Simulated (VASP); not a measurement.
# Zn18S17O (a cell with a defect) in VASP: electric field gradients with PBE

Aim: the electric field gradients of Zn18S17O (a cell with a defect) with PBE.

All numbers are computed with VASP 6.6.1; they aren't measurements. Logs are shortened: lines on timing, memory, paths and dates and some standing lists are left out, and cuts for length are marked.

## Step 1: The cell of the first run

The cell holds a defect, 36 atoms: a = 6.603 Å, b = 6.603 Å, c = 18.690 Å, α = 90.00°, β = 90.00°, γ = 120.00°.

## Step 2: Electric field gradients, PBE

Contents of INCAR:

```
PREC = Accurate
ENCUT = 520
EDIFF = 1E-8
ISMEAR = -1
SIGMA = 0.01
LREAL = Auto
LASPH = True
NELM = 60
ALGO = Normal
ISIF = 2
LWAVE = False
LCHARG = False
GGA = PE
LEFG = True
NBANDS = 186
```

Contents of KPOINTS:

```
Automatic mesh
0
Gamma
  3 3 1
```

Contents of POSCAR:

```
Zn18S17O
1.0
    5.7180000000      3.3012888392      0.0000000000
   -5.7180000000      3.3012888392      0.0000000000
    0.0000000000      0.0000000000     18.6899900000
Zn O S
18 1 17
Direct
    0.0000000000      0.0000000000      0.0000000000
    0.3333333333      0.6666666667      0.0000000000
    0.6666666667      0.3333333333      0.0000000000
    0.0000000000      0.0000000000      0.5000000000
    0.3333333333      0.6666666667      0.5000000000
    0.6666666667      0.3333333333      0.5000000000
    0.3333333333      0.3333333334      0.1666700000
    0.6666666667      0.0000000000      0.1666700000
    0.0000000000      0.6666666667      0.1666700000
    0.3333333333      1.0000000000      0.6666700000
    0.6666666667      0.6666666666      0.6666700000
    0.0000000000      0.3333333333      0.6666700000
    0.3333333333      1.0000000000      0.3333300000
    0.6666666667      0.6666666666      0.3333300000
    0.0000000000      0.3333333333      0.3333300000
    0.3333333333      0.3333333334      0.8333300000
    0.6666666667      0.0000000000      0.8333300000
    0.0000000000      0.6666666667      0.8333300000
    0.0000000000      0.0000000000      0.1250000000
    0.3333333333      0.6666666667      0.1250000000
    0.6666666667      0.3333333333      0.1250000000
    0.0000000000      0.0000000000      0.6250000000
    0.3333333333      0.6666666667      0.6250000000
    0.6666666667      0.3333333333      0.6250000000
    0.3333333333      0.3333333334      0.2916700000
    0.6666666667      0.0000000000      0.2916700000
    0.0000000000      0.6666666667      0.2916700000
    0.3333333333      1.0000000000      0.7916700000
    0.6666666667      0.6666666666      0.7916700000
    0.0000000000      0.3333333333      0.7916700000
    0.3333333333      1.0000000000      0.4583300000
    0.6666666667      0.6666666666      0.4583300000
    0.0000000000      0.3333333333      0.4583300000
    0.3333333333      0.3333333334      0.9583300000
    0.6666666667      0.0000000000      0.9583300000
    0.0000000000      0.6666666667      0.9583300000
```

Potentials or basis: VASP PAW PBE potentials, release 64 (Zn, O, S).

Command:

```
$ cat potpaw_PBE.64/Zn/POTCAR potpaw_PBE.64/O/POTCAR potpaw_PBE.64/S/POTCAR > POTCAR
$ mpirun -np 1 vasp_std > vasp.out
```

OUTCAR:

```text
PREC = Accurate
   ENCUT = 520
   EDIFF = 1E-8
   ISMEAR = -1
   LREAL = Auto
   LASPH = True
   NELM = 60
   ISIF = 2
   GGA = PE

 ion  position               nearest neighbor table
   1  0.000  0.000  0.000-  35 2.33  36 2.33  34 2.33  19 2.34
   2  0.333  0.667  0.000-  36 2.33  34 2.33  35 2.33  20 2.34
   3  0.667  0.333  0.000-  35 2.33  36 2.33  34 2.33  21 2.34
   4  0.000  0.000  0.500-  31 2.33  33 2.33  32 2.33  22 2.34
   5  0.333  0.667  0.500-  31 2.33  33 2.33  32 2.33  23 2.34
   6  0.667  0.333  0.500-  33 2.33  32 2.33  31 2.33  24 2.34
[... 28 lines left out ...]
  35  0.667  0.000  0.958-   1 2.33   3 2.33   2 2.33  17 2.34
  36  0.000  0.667  0.958-   1 2.33   2 2.33   3 2.33  18 2.34

  LATTYP: Found a hexagonal cell.
 ALAT       =     6.6025776784
 C/A-ratio  =     2.8307111117

  Lattice vectors:

 A1 = (   5.7180000000,   3.3012888392,   0.0000000000)
 A2 = (  -5.7180000000,   3.3012888392,   0.0000000000)
 A3 = (   0.0000000000,   0.0000000000,  18.6899900000)

Analysis of symmetry for initial positions (statically):
=====================================================================
 Subroutine PRICEL returns:
 Original cell was already a primitive cell.

 Routine SETGRP: Setting up the symmetry group for a
 hexagonal supercell.

 Subroutine GETGRP returns: Found  6 space group operations
 (whereof  6 operations were pure point group operations)
 out of a pool of 24 trial point group operations.

The static configuration has the point symmetry C_3v.

Analysis of symmetry for dynamics (positions and initial velocities):
=====================================================================
 Subroutine PRICEL returns:
 Original cell was already a primitive cell.

 Routine SETGRP: Setting up the symmetry group for a
 hexagonal supercell.

 Subroutine GETGRP returns: Found  6 space group operations
 (whereof  6 operations were pure point group operations)
 out of a pool of 24 trial point group operations.

The dynamic configuration has the point symmetry C_3v.

 Subroutine INISYM returns: Found  6 space group operations
 (whereof  6 operations are pure point group operations),
 and found     1 'primitive' translations

----------------------------------------------------------------------------------------

                                     Primitive cell

  volume of cell :     705.6133

  direct lattice vectors                    reciprocal lattice vectors
     5.718000000  3.301288839  0.000000000     0.087443162  0.151455999  0.000000000
    -5.718000000  3.301288839  0.000000000    -0.087443162  0.151455999  0.000000000
     0.000000000  0.000000000 18.689990000     0.000000000  0.000000000  0.053504577

  length of vectors
     6.602577678  6.602577678 18.689990000     0.174886324  0.174886324  0.053504577

  position of ions in fractional coordinates (direct lattice)
     0.000000000  0.000000000  0.000000000
     0.333333333  0.666666667  0.000000000
     0.666666667  0.333333333  0.000000000
     0.000000000  0.000000000  0.500000000
     0.333333333  0.666666667  0.500000000
     0.666666667  0.333333333  0.500000000
[... 28 lines left out ...]
     0.666666667  1.000000000  0.958330000
     1.000000000  0.666666667  0.958330000

  ion indices of the primitive-cell ions
   primitive index   ion index
                 1           1
                 2           2
                 3           3
                 4           4
                 5           5
                 6           6
[... 28 lines left out ...]
                35          35
                36          36

----------------------------------------------------------------------------------------

 KPOINTS: Automatic mesh

[... 46 lines left out ...]
   LREAL  =      T    real-space projection
   EDIFFG = 0.1E-06   stopping-criterion for IOM
   NSW    =      0    number of steps for IOM
   IBRION =     -1    ionic relax: 0-MD 1-quasi-New 2-CG
   NFREE  =      0    steps in history (QN), initial steepest desc. (CG)
   ISIF   =      2    stress and relaxation
   ISYM   =      2    0-nonsym 1-usesym 2-fastsym
   POTIM  = 0.5000    time-step for ionic-motion
   TEBEG  =    0.0;   TEEND  =   0.0 temperature during run
   PSTRESS=    0.0 pullay stress
   NELECT =     324.0000    total number of electrons
   NUPDOWN=      -1.0000    fix difference up-down
   EMIN   =  10.00;   EMAX   =-10.00  energy-range for DOS
   EFERMI =   0.00;   METHOD = LEGACY
   ISMEAR =    -1;   SIGMA  =   0.01  broadening in eV -4-tet -1-fermi 0-gaus
   EFERMI_NEDOS =   21; number of points for ismear=-14 and -15
   IALGO  =     38    algorithm
   IMIX   =      4    mixing-type and parameters
     AMIX     =   0.40;   BMIX     =  1.00
     AMIX_MAG =   1.60;   BMIX_MAG =  1.00
  volume/ion in A,a.u.               =      19.60       132.27
  Fermi-wavevector in a.u.,A,eV,Ry     =   1.262993  2.386711 21.703349  1.595151
  Thomas-Fermi vector in A             =   2.396373
   LORBIT       =      0    0 simple, 1 ext, 2 COOP (PROOUT), +10 PAW based schemes
   GGA     = PE    functional components
   LHFCALC =     F    Hartree Fock is set to
   AEXX    =    0.0000 exact exchange contribution
   IVDW    =     0    specifies the selected vdW correction
   LEPSILON=     F    determine dielectric tensor
   LRPA    =     F    only Hartree local field effects (RPA)
 non-spin polarized calculation
  energy-cutoff  :      520.00
  volume of cell :      705.61
 maximum number of plane-waves:     19101
 NGX is ok and might be reduce to    50

 number of electron     324.0000007 magnetization

 Free energy of the ion-electron system (eV)
  ---------------------------------------------------
  ext. energy  EPLUGINS =         0.00000000
  ---------------------------------------------------
  free energy    TOTEN  =      -123.93581461 eV

  energy without entropy =     -123.93581461  energy(sigma->0) =     -123.93581461

 E-fermi :   2.1899     XC(G=0):  -9.5958

 val. band max:        1.9474156028   @ k =   0.0000   0.0000   0.0000
 cond. band min:       3.8764824529   @ k =   0.0000   0.0000   0.0000
 fundamental gap:      1.9290668501
 Fermi energy:         2.1898694821

 k-point     1 :       0.0000    0.0000    0.0000
  band No.  band energies     occupation
      1     -13.3211      2.00000
      2     -11.2095      2.00000
      3     -11.0367      2.00000
      4     -10.9147      2.00000
      5     -10.5704      2.00000
      6     -10.4920      2.00000
[... 520 lines left out ...]
    173       6.1555      0.00000
    174       6.1816      0.00000
 [bands above 174 left out]

------------------------ aborting loop because EDIFF is reached ----------------------------------------

  FORCE on cell =-STRESS in cart. coord.  units (eV):
  Direction    XX          YY          ZZ          XY          YZ          ZX
  --------------------------------------------------------------------------------------
  -------------------------------------------------------------------------------------
  Total        3.8081513      3.8081513      3.7799952      0.0000000      0.0000000      0.0000000
  in kB        8.6468523      8.6468523      8.5829206      0.0000000      0.0000000      0.0000000
  external PRESSURE =       8.6255417 kB  Pullay stress =       0.0000000 kB

 VOLUME and BASIS-vectors are now :
 -----------------------------------------------------------------------------
  energy-cutoff  :      520.00
  volume of cell :      705.61
      direct lattice vectors                 reciprocal lattice vectors
     5.718000000  3.301288839  0.000000000     0.087443162  0.151455999  0.000000000
    -5.718000000  3.301288839  0.000000000    -0.087443162  0.151455999  0.000000000
     0.000000000  0.000000000 18.689990000     0.000000000  0.000000000  0.053504577

 POSITION                                       TOTAL-FORCE (eV/Angst)
 -----------------------------------------------------------------------------------
      0.00000      0.00000      0.00000        -0.000000      0.000000      1.378033
     -1.90600      3.30129      0.00000        -0.000000      0.000000      0.009227
      1.90600      3.30129      0.00000        -0.000000      0.000000      0.009227
      0.00000      0.00000      9.34500        -0.000000      0.000000     -0.006372
     -1.90600      3.30129      9.34500        -0.000000      0.000000     -0.004205
      1.90600      3.30129      9.34500        -0.000000      0.000000     -0.004205
[... 28 lines left out ...]
      3.81200      2.20086     17.91118         0.030746      0.017751      0.087761
     -3.81200      2.20086     17.91118        -0.030746      0.017751      0.087761
 -----------------------------------------------------------------------------------
    total drift:                               -0.000000     -0.000011      0.000473

  FREE ENERGIE OF THE ION-ELECTRON SYSTEM (eV)
  ---------------------------------------------------
  free  energy   TOTEN  =      -123.9358146104 eV

  energy  without entropy=     -123.9358146104  energy(sigma->0) =     -123.93581461

 Electric field gradients (V/A^2)
---------------------------------------------------------------------
 ion       V_xx      V_yy      V_zz      V_xy      V_xz      V_yz
---------------------------------------------------------------------
   1     -19.309   -19.327    38.636    -0.000     0.000     0.000
   2       0.381     0.384    -0.766     0.000     0.000     0.000
   3       0.381     0.384    -0.766    -0.000    -0.000     0.000
   4       0.289     0.271    -0.560    -0.000    -0.000    -0.000
   5       0.266     0.269    -0.535    -0.000     0.000    -0.000
   6       0.266     0.269    -0.535     0.000    -0.000    -0.000
[... 28 lines left out ...]
  35      -0.943    -2.179     3.122     1.071     3.051     1.762
  36      -0.943    -2.179     3.122    -1.071    -3.051     1.762
---------------------------------------------------------------------

 Electric field gradients after diagonalization (V/A^2)
 (convention: |V_zz| > |V_xx| > |V_yy|)
----------------------------------------------------------------------
 ion       V_xx      V_yy      V_zz     asymmetry (V_yy - V_xx)/ V_zz
----------------------------------------------------------------------
   1     -19.327   -19.309    38.636       0.000
   2       0.384     0.381    -0.766       0.003
   3       0.384     0.381    -0.766       0.003
   4       0.289     0.271    -0.560       0.032
   5       0.269     0.266    -0.535       0.005
   6       0.269     0.266    -0.535       0.005
[... 28 lines left out ...]
  35      -2.798    -2.523     5.321       0.052
  36      -2.798    -2.523     5.321       0.052
----------------------------------------------------------------------

           NMR quadrupolar parameters

 Cq : quadrupolar parameter    Cq=e*Q*V_zz/h
 eta: asymmetry parameters     (V_yy - V_xx)/ V_zz
 Q  : nuclear electric quadrupole moment in mb (millibarn)
----------------------------------------------------------------------
 ion       Cq(MHz)       eta       Q (mb)
----------------------------------------------------------------------
   1       0.093       0.000       1.000
   2      -0.002       0.003       1.000
   3      -0.002       0.003       1.000
   4      -0.001       0.032       1.000
   5      -0.001       0.005       1.000
   6      -0.001       0.005       1.000
[... 28 lines left out ...]
  35       0.013       0.052       1.000
  36       0.013       0.052       1.000
----------------------------------------------------------------------
```

It took 28 min on 1 thread of Oxide Virtual Turin-like, shared host; peak memory 0.81 GiB.

What came out:

- Free energy: -123.9358 eV
- Pressure: 0.9 GPa
- Largest force: 1.389 eV/Å
- Band gap on the k mesh: 1.93 eV
- Largest electric field gradient by atom: Zn +38.6, -0.8, -0.6, -0.5, +38.0, +1.1, -1.1, +0.9 (each value once); O +0.9; S -5.3, +1.5, +1.4, +4.2, +0.7, +5.3 (each value once) V/Å²

Forces in eV/Å, atoms in the order of the input:
```
Zn   0.000  0.000  1.378
Zn   0.000  0.000  0.009
Zn   0.000  0.000  0.009
Zn   0.000  0.000 -0.006
Zn   0.000  0.000 -0.004
Zn   0.000  0.000 -0.004
Zn   0.000 -1.316 -0.444
Zn   1.140  0.658 -0.444
Zn  -1.140  0.658 -0.444
Zn   0.003  0.001  0.015
Zn   0.000 -0.003  0.015
Zn  -0.003  0.001  0.015
Zn  -0.015 -0.009 -0.014
Zn   0.000  0.017 -0.014
Zn   0.015 -0.009 -0.014
Zn   0.000 -0.006  0.003
Zn   0.005  0.003  0.003
Zn  -0.005  0.003  0.003
O    0.000  0.000  0.016
S    0.000  0.000 -0.043
S    0.000  0.000 -0.043
S    0.000  0.000  0.025
S    0.000  0.000  0.025
S    0.000  0.000  0.025
S    0.000 -0.099 -0.072
S    0.085  0.049 -0.072
S   -0.085  0.049 -0.072
S    0.004  0.003 -0.006
S    0.000 -0.005 -0.006
S   -0.004  0.003 -0.006
S    0.006  0.003 -0.031
S    0.000 -0.007 -0.031
S   -0.006  0.003 -0.031
S    0.000 -0.036  0.088
S    0.031  0.018  0.088
S   -0.031  0.018  0.088
```

Electric field gradients, principal values (V/Å²):
| atom | least | middle | greatest (by size) |
| --- | --- | --- | --- |
| 1 Zn | -19.309 | -19.327 | 38.636 |
| 2 Zn | 0.381 | 0.384 | -0.766 |
| 3 Zn | 0.381 | 0.384 | -0.766 |
| 4 Zn | 0.271 | 0.289 | -0.560 |
| 5 Zn | 0.266 | 0.269 | -0.535 |
| 6 Zn | 0.266 | 0.269 | -0.535 |
| 7 Zn | -18.210 | -19.830 | 38.040 |
| 8 Zn | -18.207 | -19.834 | 38.041 |
| 9 Zn | -18.207 | -19.834 | 38.041 |
| 10 Zn | -0.536 | -0.610 | 1.146 |
| 11 Zn | -0.537 | -0.606 | 1.142 |
| 12 Zn | -0.536 | -0.610 | 1.146 |
| 13 Zn | 0.172 | 0.935 | -1.107 |
| 14 Zn | 0.171 | 0.932 | -1.103 |
| 15 Zn | 0.172 | 0.935 | -1.107 |
| 16 Zn | -0.318 | -0.602 | 0.920 |
| 17 Zn | -0.317 | -0.606 | 0.923 |
| 18 Zn | -0.317 | -0.606 | 0.923 |
| 19 O | -0.460 | -0.463 | 0.922 |
| 20 S | 2.634 | 2.634 | -5.268 |
| 21 S | 2.634 | 2.634 | -5.268 |
| 22 S | -0.750 | -0.752 | 1.503 |
| 23 S | -0.716 | -0.716 | 1.431 |
| 24 S | -0.716 | -0.716 | 1.431 |
| 25 S | -1.827 | -2.418 | 4.245 |
| 26 S | -1.827 | -2.418 | 4.244 |
| 27 S | -1.827 | -2.418 | 4.244 |
| 28 S | -0.227 | -0.462 | 0.689 |
| 29 S | -0.227 | -0.463 | 0.689 |
| 30 S | -0.227 | -0.462 | 0.689 |
| 31 S | -0.338 | -0.370 | 0.708 |
| 32 S | -0.337 | -0.370 | 0.708 |
| 33 S | -0.338 | -0.370 | 0.708 |
| 34 S | -2.522 | -2.799 | 5.321 |
| 35 S | -2.523 | -2.798 | 5.321 |
| 36 S | -2.523 | -2.798 | 5.321 |

Caveat: without QUAD_EFG the Cq values of the log hold for a quadrupole moment of 1 mb, not for the nuclei.
